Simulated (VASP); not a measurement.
# H12CO8 in VASP: notebook, part 2 of 2

VASP 6.6.1. The steps go on from the part before.

### 3 Single point, PBE+D3(BJ)

The input, INCAR:

```
PREC = Accurate
ENCUT = 520
EDIFF = 1E-6
ISMEAR = -1
SIGMA = 0.05
LREAL = False
LASPH = True
NELM = 120
ALGO = Normal
ISIF = 2
LWAVE = False
LCHARG = True
GGA = PE
IVDW = 12
LELF = True
LVHAR = True
NBANDS = 48
GGA_COMPAT = False
```

The input, KPOINTS:

```
regular mesh
0
Gamma
  1 1 1
```

The input, POSCAR:

```
H12CO8
1.0
    6.2658270000      0.0000000000      0.0000000000
    0.0000000000      6.2658270000      0.0000000000
    0.0000000000      0.0000000000      6.2658270000
O H C
8 12 1
Direct
    0.4824423017      0.3967393291      0.3438492636
    0.1926481532      1.1204586402      0.8358353973
    0.9735187390      0.9593945061      0.1529726244
    0.2027505707      0.6370906825      0.9498666337
    0.0756165148      0.2248226770      0.4360637471
    0.5517866995      0.8068687501      1.1012432996
    0.7966705752      0.4825699784      0.7768328107
    0.8061984475      0.8294834824      0.6493795631
    0.4859534105      0.5199632866      0.2493525595
    0.6189286745      0.4038094253      0.4217479991
    0.1414498038      1.1206501552      0.6792399471
    0.3244743272      1.0198813341      0.8306644917
    1.0528059584      1.0508429294      0.0419577496
    0.8180564194      0.9685712676      0.1255700165
    0.1796570509      0.4877408840      0.9448712836
    0.1034181122      0.7251716334      1.0378199079
    0.2135711695      0.2565184133      0.3660011679
    0.0071977729      0.1160900229      0.3534728935
    0.4904540135      0.8711539594      1.2246747317
    0.4174867899      0.7427750559      1.0356972831
    0.8083849107      0.6549494584      0.7156756802
```

Potentials or basis: VASP PAW PBE potentials, release 64 (O, H, C).

Run with:

```console
$ cat potpaw_PBE.64/O/POTCAR potpaw_PBE.64/H/POTCAR potpaw_PBE.64/C/POTCAR > POTCAR
$ mpirun -np 1 vasp_gam > vasp.out
```

OUTCAR:

```text
PREC = Accurate
   ENCUT = 520
   EDIFF = 1E-6
   ISMEAR = -1
   LREAL = False
   LASPH = True
   NELM = 120
   ISIF = 2
   GGA = PE
   IVDW = 12
 IVDW          = 12

 ion  position               nearest neighbor table
   1  0.482  0.397  0.344-   9 0.97  10 0.99
   2  0.193  0.120  0.836-  11 1.03  12 1.04
   3  0.974  0.959  0.153-  14 0.99  13 1.03
   4  0.203  0.637  0.950-  15 0.95  16 1.00
   5  0.076  0.225  0.436-  18 0.96  17 0.99
   6  0.552  0.807  0.101-  19 0.95  20 1.02
   7  0.797  0.483  0.777-  21 1.15
   8  0.806  0.829  0.649-  21 1.17
   9  0.486  0.520  0.249-   1 0.97
  10  0.619  0.404  0.422-   1 0.99
  11  0.141  0.121  0.679-   2 1.03
  12  0.324  0.020  0.831-   2 1.04
  13  0.053  0.051  0.042-   3 1.03
  14  0.818  0.969  0.126-   3 0.99
  15  0.180  0.488  0.945-   4 0.95
  16  0.103  0.725  0.038-   4 1.00
  17  0.214  0.257  0.366-   5 0.99
  18  0.007  0.116  0.353-   5 0.96
  19  0.490  0.871  0.225-   6 0.95
  20  0.417  0.743  0.036-   6 1.02
  21  0.808  0.655  0.716-   7 1.15   8 1.17

  LATTYP: Found a simple cubic cell.
 ALAT       =     6.2658270000

  Lattice vectors:
[... 198 lines left out ...]
 Fermi energy:        -2.4023611632

 k-point     1 :       0.0000    0.0000    0.0000
  band No.  band energies     occupation
      1     -25.9426      2.00000
      2     -24.8389      2.00000
      3     -22.7447      2.00000
      4     -22.1719      2.00000
      5     -22.1520      2.00000
      6     -22.0074      2.00000
[... 36 lines left out ...]
     43       6.6807      0.00000
     44       7.1315      0.00000
 [bands above 44 left out]

------------------------ aborting loop because EDIFF is reached ----------------------------------------

 Edisp (eV)   -0.73364

 E8    (eV) :    -0.1574

  FORCE on cell =-STRESS in cart. coord.  units (eV):
  Direction    XX          YY          ZZ          XY          YZ          ZX
  --------------------------------------------------------------------------------------
  -------------------------------------------------------------------------------------
  Total      -2.74899     4.70878     1.77883     2.96520     0.06715     0.82625
  in kB     -17.90391    30.66787    11.58538    19.31210     0.43735     5.38127
  external pressure =        8.12 kB  Pullay stress =        0.00 kB

 VOLUME and BASIS-vectors are now :
 -----------------------------------------------------------------------------
  energy-cutoff  :      520.00
  volume of cell :      246.00
      direct lattice vectors                 reciprocal lattice vectors
     6.265827000  0.000000000  0.000000000     0.159595852  0.000000000  0.000000000
     0.000000000  6.265827000  0.000000000     0.000000000  0.159595852  0.000000000
     0.000000000  0.000000000  6.265827000     0.000000000  0.000000000  0.159595852

 POSITION                                       TOTAL-FORCE (eV/Angst)
 -----------------------------------------------------------------------------------
      3.02290      2.48590      2.15450         0.526690     -0.143756      0.422931
      1.20710      0.75477      5.23720         2.082452     -1.480601     -0.966983
      6.09990      6.01140      0.95850        -0.176805      0.007810     -0.656940
      1.27040      3.99190      5.95170         0.634882      1.863463      0.039025
      0.47380      1.40870      2.73230         1.109548      1.410696      1.446776
      3.45740      5.05570      0.63437        -0.317330     -0.536232     -0.692575
[... 13 lines left out ...]
      2.61590      4.65410      0.22367         0.460745     -0.180567     -0.329413
      5.06520      4.10380      4.48430        -0.253052      2.020306     -0.788602
 -----------------------------------------------------------------------------------
    total drift:                                0.000798     -0.000662     -0.001375

  FREE ENERGIE OF THE ION-ELECTRON SYSTEM (eV)
  ---------------------------------------------------
  free  energy   TOTEN  =      -110.6759767117 eV

  energy  without entropy=     -110.6759767116  energy(sigma->0) =     -110.67597671
```

stdout:

```text
POSCAR found type information on POSCAR O H C
 POSCAR found :  3 types and      21 ions
 scaLAPACK will be used
 -----------------------------------------------------------------------------
|                                                                             |
|                                                                             |
|     You have a (more or less) 'large supercell' and for larger cells it     |
|     might be more efficient to use real-space projection operators.         |
|     Therefore, try LREAL= Auto in the INCAR file.                           |
|     Mind: For very accurate calculation, you might also keep the            |
|     reciprocal projection scheme (i.e. LREAL=.FALSE.).                      |
|                                                                             |
 -----------------------------------------------------------------------------

 LDA part: xc-table for (Slater+PW92), standard interpolation
 POSCAR, INCAR and KPOINTS ok, starting setup
 FFT: planning ... GRIDC
 FFT: planning ... GRID_SOFT
 FFT: planning ... GRID
 WAVECAR not read
 entering main loop
```

Wall time 64 s (1 thread of Intel Xeon 8481C, shared host); peak memory 0.31 GiB.

Results:

```
Free energy                : -110.6760 eV
Pressure                   : 0.8 GPa
Largest force              : 2.964 eV/Å
Dispersion energy per atom : -0.035 eV
```

Forces on the atoms (eV/Å):
```
O    0.527 -0.144  0.423
O    2.082 -1.481 -0.967
O   -0.177  0.008 -0.657
O    0.635  1.863  0.039
O    1.110  1.411  1.447
O   -0.317 -0.536 -0.693
O   -0.107 -2.779  1.027
O    0.148  0.700 -0.330
H    0.221  0.174 -0.186
H   -0.582 -0.199 -0.319
H    0.086  0.566  0.794
H   -1.933  1.632  0.198
H   -0.698 -0.583 -0.050
H    0.584 -0.298 -0.298
H   -0.518 -1.207  0.232
H   -0.333 -0.666 -0.055
H   -0.350  0.094  0.425
H   -0.393 -1.123 -1.011
H   -0.190  0.727  1.098
H    0.461 -0.181 -0.329
C   -0.253  2.020 -0.789
```

Levels at points of the mesh, in eV from the Fermi level:
| k point | band 28 | band 29 | band 30 | band 31 | band 32 | band 33 | band 34 | band 35 | band 36 | band 37 |
| --- | --- | --- | --- | --- | --- | --- | --- | --- | --- | --- |
| (0.00, 0.00, 0.00) | -2.01 | -1.85 | -1.72 | -1.40 | -1.25 | 3.32 | 5.42 | 5.55 | 6.60 | 6.88 |

Caveat: the k points lie up to 1.00 Å⁻¹ apart, too coarse for converged energies, forces and pressures; the atoms stand as in a frame of molecular dynamics.
